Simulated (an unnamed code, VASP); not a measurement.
# One calculation of CuO, two programs

```xyz
4
Lattice="2.3418 -1.7113 0.0000 2.3418 1.7113 0.0000 -0.8500 0.0000 5.0579" Properties=species:S:1:pos:R:3 pbc="T T T"
Cu    0.7459   -0.8557    2.5289
Cu    1.1709    0.8557    0.0000
O     1.7043    0.2793    3.7934
O     2.1293   -0.2793    1.2645
```

Alike in both runs: task relaxation of cell and atoms; functional PBEsol; k mesh 10 × 10 × 5; occupations fermi-dirac, width 0.05 eV; no spin polarisation.

|  | VASP | unnamed code |
| --- | --- | --- |
| version | VASP 6.6.1 | unnamed code |
| potentials or method | VASP PAW PBE potentials, release 64 (Cu, O) | unnamed-code PAW |
| plane-wave cutoff (eV) | 600 | 420 |
| valence electrons in the cell | 34 | 50 |

|  | VASP | unnamed code | unnamed code less VASP |
| --- | --- | --- | --- |
| gap on the k mesh at the Fermi level, each at its own relaxed structure (eV) | none | none | - |
| relaxed volume (Å³/atom) | 10.68 | 10.67 | -0.017 |
| relaxed length of the cell vector where the two differ most in proportion (Å) | 5.100 | 5.090 | -0.0103 |

VASP's potentials were made for PBE, not for PBEsol. A gap of «none» marks a metal or a gap that the smearing closes. VASP's potentials hold 34 valence electrons a cell and the unnamed code's 50, so a difference there can come from the potentials and not from the codes.

Noted on the unnamed code's run: the plane-wave basis is chosen anew once the cell has moved, so the energies of steps on either side of that aren't comparable.

Run times:

- unnamed code: 115 s of wall time on 2 threads of an Arm Neoverse V2, started by `dft run input.yaml --threads 2 --pin off --max-ram 5632MiB --backend cpu --events-out ev --progress --plain --runs-dir out`.

Each run was timed once on a host shared with other jobs, which can slow it. The unnamed code's time covers its whole relaxation, of 22 steps. The unnamed code was a development build.
